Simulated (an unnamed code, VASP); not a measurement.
**Two plane-wave programs on Cd2HgS3**

```xyz
6
Lattice="4.2083 0.0000 0.0000 -2.1042 3.6445 0.0000 0.0000 0.0000 10.2900" Properties=species:S:1:pos:R:3 pbc="T T T"
Cd    0.0000    0.0000    0.0168
Cd    2.1042    1.2148    3.4273
Hg    0.0000    2.4297    6.8521
S     0.0000    0.0000    7.7383
S     0.0000    2.4297    4.2618
S     2.1042    1.2148    0.8561
```

Alike in both runs: functional PBE; k mesh 12 × 12 × 4; no spin polarisation.

The unnamed code relaxed the structure, and its values are those at the end. VASP's run is a single point on that final structure, the one shown.

|  | VASP | unnamed code |
| --- | --- | --- |
| version | VASP 6.6.1 | unnamed code |
| potentials or method | VASP PAW PBE potentials, release 64 (Cd, Hg, S) | scalar-relativistic, plane waves, PAW |
| plane-wave cutoff (eV) | 520 | 420 |
| occupations | gaussian, width 0.01 eV | fixed |
| valence electrons in the cell | 54 | 78 |

```csv
,VASP,unnamed code,unnamed code less VASP
gap on the k mesh at the Fermi level (eV),0.36,0.36,0.000
least direct gap on the mesh (eV),0.36,0.36,0.000
pressure (GPa),0.3,0.0,-0.27
```

VASP's potentials hold 54 valence electrons a cell and the unnamed code's 78, so a difference there can come from the potentials and not from the codes.

Spin-orbit coupling is off throughout.

How long it took:

- unnamed code: 143 s of wall time on 1 thread of an AMD EPYC 7R43 (Zen 3), started by `dft run input.yaml --threads 1 --pin off --max-ram 2560MiB --backend cpu --events-out ev --progress --plain --runs-dir out`.

Each time is that of a single run on a shared host, so it is rough. The unnamed code's time covers its whole relaxation, of 3 steps. The unnamed code was a development build. These times show the scale of the cost.
